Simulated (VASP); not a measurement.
# Ca2SnN (P4/mmm) in VASP: single point with PBE

Aim: the single point of Ca2SnN with PBE.

Program: VASP 6.6.1. These are calculated values, not measurements. Logs are shortened: lines on timing, memory, paths and dates and some standing lists are left out, and cuts for length are marked.

## Step 1: The cell of the first run

It takes space group P4/mmm (No. 123, tetragonal). The conventional cell has a = 3.119 Å, b = 3.119 Å, c = 8.234 Å, α = 90.00°, β = 90.00°, γ = 90.00°. Within 3.4 Å of Ca (site symmetry 4mm) lie 4 N at 2.57 Å and 5 Ca at 2.66 to 3.12 Å. Within 4.2 Å of Sn (site symmetry 4/mmm) lie 4 Sn at 3.12 Å and 8 Ca at 3.56 Å and 2 N at 4.12 Å. Within 3.4 Å of N (site symmetry 4/mmm) lie 8 Ca at 2.57 Å and 4 N at 3.12 Å.

The cell was generated, and may not be a known phase.

## Step 2: Single point, PBE

INCAR

```
  PREC = Accurate
  ENCUT = 520
  EDIFF = 1E-6
  ISMEAR = 0
  SIGMA = 0.1
  LREAL = False
  LASPH = True
  NELM = 60
  ALGO = Fast
  ISIF = 2
  LWAVE = False
  LCHARG = True
  GGA = PE
  LELF = True
  LVHAR = True
  NBANDS = 28
```

KPOINTS

```
regular mesh
0
Gamma
  14 14 6
```

POSCAR

```
Ca2SnN
1.0
    3.1191631025      0.0000000000      0.0000000000
    0.0000000000      3.1191631025      0.0000000000
    0.0000000000      0.0000000000      8.2341758173
Ca Sn N
2 1 1
Direct
    0.5000000000      0.5000000000      0.8386381694
    0.5000000000      0.5000000000      0.1613618306
    0.0000000000      0.0000000000      0.5000000000
    0.0000000000      0.0000000000      0.0000000000
```

Potentials or basis: VASP PAW PBE potentials, release 64 (Ca_sv, Sn_d, N).

Run with:

```sh
$ cat potpaw_PBE.64/Ca_sv/POTCAR potpaw_PBE.64/Sn_d/POTCAR potpaw_PBE.64/N/POTCAR > POTCAR
$ mpirun -np 1 vasp_std > vasp.out
```

OUTCAR:

```text
PREC = Accurate
   ENCUT = 520
   EDIFF = 1E-6
   ISMEAR = 0
   LREAL = False
   LASPH = True
   NELM = 60
   ISIF = 2
   GGA = PE

 ion  position               nearest neighbor table
   1  0.500  0.500  0.839-   2 2.66
   2  0.500  0.500  0.161-   1 2.66
   3  0.000  0.000  0.500-
   4  0.000  0.000  0.000-

  LATTYP: Found a simple tetragonal cell.
 ALAT       =     3.1191631025
 C/A-ratio  =     2.6398670242

  Lattice vectors:

 A1 = (   3.1191631025,   0.0000000000,   0.0000000000)
 A2 = (   0.0000000000,   3.1191631025,   0.0000000000)
 A3 = (   0.0000000000,   0.0000000000,   8.2341758173)

Analysis of symmetry for initial positions (statically):
=====================================================================
 Subroutine PRICEL returns:
 Original cell was already a primitive cell.

 Routine SETGRP: Setting up the symmetry group for a
 simple tetragonal supercell.

 Subroutine GETGRP returns: Found 16 space group operations
 (whereof 16 operations were pure point group operations)
 out of a pool of 16 trial point group operations.

The static configuration has the point symmetry D_4h.

Analysis of symmetry for dynamics (positions and initial velocities):
=====================================================================
 Subroutine PRICEL returns:
 Original cell was already a primitive cell.

 Routine SETGRP: Setting up the symmetry group for a
 simple tetragonal supercell.

 Subroutine GETGRP returns: Found 16 space group operations
 (whereof 16 operations were pure point group operations)
 out of a pool of 16 trial point group operations.

The dynamic configuration has the point symmetry D_4h.

 Subroutine INISYM returns: Found 16 space group operations
 (whereof 16 operations are pure point group operations),
 and found     1 'primitive' translations

----------------------------------------------------------------------------------------

                                     Primitive cell

  volume of cell :      80.1118

  direct lattice vectors                    reciprocal lattice vectors
     3.119163102  0.000000000  0.000000000     0.320598817  0.000000000  0.000000000
     0.000000000  3.119163102  0.000000000     0.000000000  0.320598817  0.000000000
     0.000000000  0.000000000  8.234175817     0.000000000  0.000000000  0.121445063

  length of vectors
     3.119163102  3.119163102  8.234175817     0.320598817  0.320598817  0.121445063

  position of ions in fractional coordinates (direct lattice)
     0.500000000  0.500000000  0.838638169
     0.500000000  0.500000000  0.161361831
     0.000000000  0.000000000  0.500000000
     0.000000000  0.000000000  0.000000000

  ion indices of the primitive-cell ions
   primitive index   ion index
                 1           1
                 2           2
                 3           3
                 4           4

----------------------------------------------------------------------------------------

 KPOINTS: regular mesh

Automatic generation of k-mesh.
 Grid dimensions read from file:
 generate k-points for:   14   14    6

 Generating k-lattice:

  Cartesian coordinates                     Fractional coordinates (reciprocal lattice)
     0.022899915  0.000000000  0.000000000     0.071428571  0.000000000  0.000000000
     0.000000000  0.022899915  0.000000000     0.000000000  0.071428571  0.000000000
     0.000000000  0.000000000  0.020240844     0.000000000  0.000000000  0.166666667

  Length of vectors
     0.022899915  0.022899915  0.020240844

  Shift w.r.t. Gamma in fractional coordinates (k-lattice)
     0.000000000  0.000000000  0.000000000

 Subroutine IBZKPT returns following result:
 ===========================================

 Found    144 irreducible k-points:

 Following reciprocal coordinates:
            Coordinates               Weight
  0.000000  0.000000  0.000000      1.000000
  0.071429  0.000000  0.000000      4.000000
  0.142857  0.000000  0.000000      4.000000
  0.214286  0.000000  0.000000      4.000000
  0.285714  0.000000  0.000000      4.000000
  0.357143  0.000000  0.000000      4.000000
[... 16 lines left out ...]
  0.285714  0.214286  0.000000      8.000000
  0.357143  0.214286  0.000000      8.000000
 [... further k-points ...]
   k-points           NKPTS =    144   k-points in BZ     NKDIM =    144   number of bands    NBANDS=     28
   number of dos      NEDOS =    301   number of ions     NIONS =      4
   total plane-waves  NPLWV =  36864
   dimension x,y,z NGX =    24 NGY =   24 NGZ =   64
   dimension x,y,z NGXF=    48 NGYF=   48 NGZF=  128
   ions per type =               2   1   1
   NGX,Y,Z   is equivalent  to a cutoff of  12.79, 12.79, 12.92 a.u.
   NGXF,Y,Z  is equivalent  to a cutoff of  25.58, 25.58, 25.84 a.u.
 SYSTEM =  unknown system
   PREC   = accura    normal or accurate (medium, high low for compatibility)
   ISTART =      0    job   : 0-new  1-cont  2-samecut
   ICHARG =      2    charge: 1-file 2-atom 10-const
   ISPIN  =      1    spin polarized calculation?
   LNONCOLLINEAR =      F non collinear calculations
   LSORBIT =      F    spin-orbit coupling
   LASPH  =      T    aspherical Exc in radial PAW
   ENCUT  =  520.0 eV  38.22 Ry    6.18 a.u.   5.80  5.80 15.31*2*pi/ulx,y,z
   NELM   =     60;   NELMIN=  2; NELMDL= -5     # of ELM steps
   EDIFF  = 0.1E-05   stopping-criterion for ELM
   LREAL  =      F    real-space projection
   EDIFFG = 0.1E-04   stopping-criterion for IOM
   NSW    =      0    number of steps for IOM
   IBRION =     -1    ionic relax: 0-MD 1-quasi-New 2-CG
   NFREE  =      0    steps in history (QN), initial steepest desc. (CG)
   ISIF   =      2    stress and relaxation
   ISYM   =      2    0-nonsym 1-usesym 2-fastsym
   POTIM  = 0.5000    time-step for ionic-motion
   TEBEG  =    0.0;   TEEND  =   0.0 temperature during run
   PSTRESS=    0.0 pullay stress
   NELECT =      39.0000    total number of electrons
   NUPDOWN=      -1.0000    fix difference up-down
   EMIN   =  10.00;   EMAX   =-10.00  energy-range for DOS
   EFERMI =   0.00;   METHOD = LEGACY
   ISMEAR =     0;   SIGMA  =   0.10  broadening in eV -4-tet -1-fermi 0-gaus
   EFERMI_NEDOS =   21; number of points for ismear=-14 and -15
   IALGO  =     68    algorithm
   IMIX   =      4    mixing-type and parameters
     AMIX     =   0.40;   BMIX     =  1.00
     AMIX_MAG =   1.60;   BMIX_MAG =  1.00
  volume/ion in A,a.u.               =      20.03       135.16
  Fermi-wavevector in a.u.,A,eV,Ry     =   1.287847  2.433678 22.565941  1.658550
  Thomas-Fermi vector in A             =   2.419837
   LORBIT       =      0    0 simple, 1 ext, 2 COOP (PROOUT), +10 PAW based schemes
   GGA     = PE    functional components
   LHFCALC =     F    Hartree Fock is set to
   AEXX    =    0.0000 exact exchange contribution
   IVDW    =     0    specifies the selected vdW correction
   LEPSILON=     F    determine dielectric tensor
   LRPA    =     F    only Hartree local field effects (RPA)
 non-spin polarized calculation
 RMM-DIIS sequential band-by-band and
 Gauss-broadening in eV      SIGMA  =   0.10
  energy-cutoff  :      520.00
  volume of cell :       80.11
 maximum number of plane-waves:      2200
 NGX is ok and might be reduce to    24

 number of electron      38.9999989 magnetization

 Free energy of the ion-electron system (eV)
  ---------------------------------------------------
  ext. energy  EPLUGINS =         0.00000000
  ---------------------------------------------------
  free energy    TOTEN  =       -17.94440598 eV

  energy without entropy =      -17.92928359  energy(sigma->0) =      -17.93684479

 E-fermi :   5.3715     XC(G=0): -10.1738

 val. band max:        5.3652115658   @ k =   0.2857   0.0000   0.5000
 cond. band min:       5.3772637191   @ k =   0.4286   0.2143   0.0000
 fundamental gap:      0.0120521532
 Fermi energy:         5.3714838660

 k-point     1 :       0.0000    0.0000    0.0000
  band No.  band energies     occupation
      1     -35.0331      2.00000
      2     -34.8537      2.00000
      3     -16.6714      2.00000
      4     -15.9673      2.00000
      5     -15.7464      2.00000
      6     -15.7044      2.00000
[... 20 lines left out ...]
     27      11.6807      0.00000
     28      11.9206      0.00000

 k-point     2 :       0.0714    0.0000    0.0000
  band No.  band energies     occupation
      1     -35.0292      2.00000
      2     -34.8501      2.00000
      3     -16.6646      2.00000
      4     -15.9574      2.00000
      5     -15.7545      2.00000
      6     -15.7298      2.00000
[... 20 lines left out ...]
     27      11.6915      0.00000
     28      11.7314      0.00000

 k-point     3 :       0.1429    0.0000    0.0000
  band No.  band energies     occupation
      1     -35.0183      2.00000
      2     -34.8401      2.00000
      3     -16.6455      2.00000
      4     -15.9317      2.00000
      5     -15.8523      2.00000
      6     -15.7223      2.00000
[... 20 lines left out ...]
     27      11.1046      0.00000
     28      11.7157      0.00000

 k-point     4 :       0.2143    0.0000    0.0000
  band No.  band energies     occupation
      1     -35.0026      2.00000
      2     -34.8256      2.00000
      3     -16.6175      2.00000
      4     -16.0006      2.00000
      5     -15.8994      2.00000
      6     -15.8235      2.00000
[... 20 lines left out ...]
     27      10.5492      0.00000
     28      11.6901      0.00000

 k-point     5 :       0.2857    0.0000    0.0000
  band No.  band energies     occupation
      1     -34.9850      2.00000
      2     -34.8094      2.00000
      3     -16.5859      2.00000
      4     -16.1603      2.00000
      5     -15.9569      2.00000
      6     -15.8722      2.00000
[... 20 lines left out ...]
     27      10.4419      0.00000
     28      11.0283      0.00000

 k-point     6 :       0.3571    0.0000    0.0000
  band No.  band energies     occupation
      1     -34.9690      2.00000
      2     -34.7947      2.00000
      3     -16.5564      2.00000
      4     -16.3011      2.00000
      5     -16.0759      2.00000
      6     -15.8539      2.00000
[... 463 lines left out ...]
      5     -16.1673      2.00000
      6     -15.7857      2.00000
[... 20 lines left out ...]
     27      10.6172      0.00000
     28      11.3519      0.00000

 k-point    22 :       0.2143    0.2143    0.0000
  band No.  band energies     occupation
      1     -34.9728      2.00000
      2     -34.7980      2.00000
      3     -16.5690      2.00000
      4     -15.9860      2.00000
      5     -15.9270      2.00000
      6     -15.8051      2.00000
[... 20 lines left out ...]
     27      10.5958      0.00000
     28      10.8020      0.00000

 k-point    23 :       0.2857    0.2143    0.0000
  band No.  band energies     occupation
      1     -34.9557      2.00000
      2     -34.7822      2.00000
      3     -16.5407      2.00000
      4     -16.1126      2.00000
      5     -15.9266      2.00000
      6     -15.9265      2.00000
[... 20 lines left out ...]
     27      10.4112      0.00000
     28      10.6679      0.00000

 k-point    24 :       0.3571    0.2143    0.0000
  band No.  band energies     occupation
      1     -34.9401      2.00000
      2     -34.7678      2.00000
      3     -16.5145      2.00000
      4     -16.2436      2.00000
      5     -16.0412      2.00000
      6     -15.9065      2.00000
[... 20 lines left out ...]
     27      10.5246      0.00000
     28      10.6423      0.00000

 [... further k-points ...]

------------------------ aborting loop because EDIFF is reached ----------------------------------------

  FORCE on cell =-STRESS in cart. coord.  units (eV):
  Direction    XX          YY          ZZ          XY          YZ          ZX
  --------------------------------------------------------------------------------------
  -------------------------------------------------------------------------------------
  Total        0.1082283      0.1082283      0.1385684      0.0000000     -0.0000000      0.0000000
  in kB        2.1644883      2.1644883      2.7712685      0.0000000     -0.0000000      0.0000000
  external PRESSURE =       2.3667484 kB  Pullay stress =       0.0000000 kB

 VOLUME and BASIS-vectors are now :
 -----------------------------------------------------------------------------
  energy-cutoff  :      520.00
  volume of cell :       80.11
      direct lattice vectors                 reciprocal lattice vectors
     3.119163102  0.000000000  0.000000000     0.320598817  0.000000000  0.000000000
     0.000000000  3.119163102  0.000000000     0.000000000  0.320598817  0.000000000
     0.000000000  0.000000000  8.234175817     0.000000000  0.000000000  0.121445063

 POSITION                                       TOTAL-FORCE (eV/Angst)
 -----------------------------------------------------------------------------------
      1.55958      1.55958      6.90549         0.000000      0.000000     -0.043552
      1.55958      1.55958      1.32868        -0.000000     -0.000000      0.043552
      0.00000      0.00000      4.11709         0.000000      0.000000      0.000000
      0.00000      0.00000      0.00000         0.000000      0.000000      0.000000
 -----------------------------------------------------------------------------------
    total drift:                                0.000000      0.000000      0.000000

  FREE ENERGIE OF THE ION-ELECTRON SYSTEM (eV)
  ---------------------------------------------------
  free  energy   TOTEN  =       -17.9444059829 eV

  energy  without entropy=      -17.9292835938  energy(sigma->0) =      -17.93684479
```

Run time: 27 min. Hardware: 1 thread of AMD EPYC 9755, shared host; peak memory 0.39 GiB.

What came out:

| Property | Result |
| --- | --- |
| Free energy | -17.9444 eV |
| Pressure | 0.2 GPa |
| Largest force | 0.044 eV/Å |
| Band gap on the k mesh | zero (an odd number of electrons rules out a gap without spin polarisation) |

Forces on the atoms (eV/Å):
```
Ca   0.000  0.000 -0.044
Ca   0.000  0.000  0.044
Sn   0.000  0.000  0.000
N    0.000  0.000  0.000
```

Levels at points of the mesh, in eV from the Fermi level:
| k point | band 18 | band 19 | band 20 | band 21 | band 22 | band 23 |
| --- | --- | --- | --- | --- | --- | --- |
| (0.00, 0.00, 0.00) | 0.01 | 0.01 | 1.36 | 1.83 | 2.67 | 3.37 |
| (0.50, 0.00, 0.00) | -1.44 | -0.33 | -0.06 | 1.71 | 2.69 | 3.09 |
| (0.50, 0.50, 0.00) | -2.19 | -1.44 | -1.44 | 2.13 | 2.47 | 3.24 |
| (0.00, 0.00, 0.50) | 0.01 | 0.01 | 1.84 | 2.13 | 2.66 | 3.91 |
| (0.50, 0.00, 0.50) | -1.16 | -0.86 | -0.06 | 2.43 | 2.54 | 3.15 |
| (0.50, 0.50, 0.50) | -1.64 | -1.55 | -1.55 | 1.08 | 2.81 | 3.22 |

Caveat: spin-orbit coupling is left out, which moves the levels of the heavy elements.
